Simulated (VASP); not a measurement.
Write the native input for VASP 6.6.1 that does the following.

* Task: single point
* Functional: LDA
* Potentials or basis: VASP PAW LDA potentials, release 64 (Ga_d, P)
* Cutoff: 500 eV
* k mesh: 8 × 8 × 8
* Occupations: gaussian, width 0.02 eV
* Spin: no spin polarisation
* Dipole correction: no
* Further INCAR settings: ALGO = Normal; EDIFF = 1e-06; NBANDS = 16

The structure of GaP lies in POSCAR:

```
GaP
1.0
    0.0000000000      2.6686947164      2.6686947164
    2.6686947164      0.0000000000      2.6686947164
    2.6686947164      2.6686947164      0.0000000000
Ga P
1 1
Direct
    0.0000000000      0.0000000000      0.0000000000
    0.2500000000      0.2500000000      0.2500000000
```

This cell differs from its parent crystal: strained cell.

The input as run:

INCAR

```
PREC     = Accurate       # precision mode
ENCUT    = 500            # plane-wave cutoff, eV
EDIFF    = 1E-6           # SCF threshold, eV
ISMEAR   = 0              # smearing method
SIGMA    = 0.02           # smearing width, eV
LREAL    = F              # projectors in reciprocal space
LASPH    = T              # aspherical terms in the spheres
NELM     = 120            # most SCF steps
ALGO     = Normal         # electronic algorithm
ISIF     = 2              # what is computed and relaxed
LWAVE    = F              # write WAVECAR
LCHARG   = T              # write CHGCAR
GGA      = CA             # functional
LELF     = T              # ELF
LVHAR    = T            
NBANDS   = 16             # bands
GGA_COMPAT= F
```

KPOINTS

```
Automatic mesh
0
Gamma
  8 8 8
```

Potentials or basis: VASP PAW LDA potentials, release 64 (Ga_d, P).

Command:

```console
$ cat potpaw_LDA.64/Ga_d/POTCAR potpaw_LDA.64/P/POTCAR > POTCAR
$ mpirun -np 1 vasp_std > vasp.out
```

Results of the run:

The pressure is 3.0 GPa. The band gap on the k mesh is 1.36 eV (least direct gap 2.16 eV).

Caveat: the cell differs from its parent crystal (strained cell).

Wall time 11 s on 1 thread of Intel Xeon 8481C (shared host), peak memory 0.14 GiB.
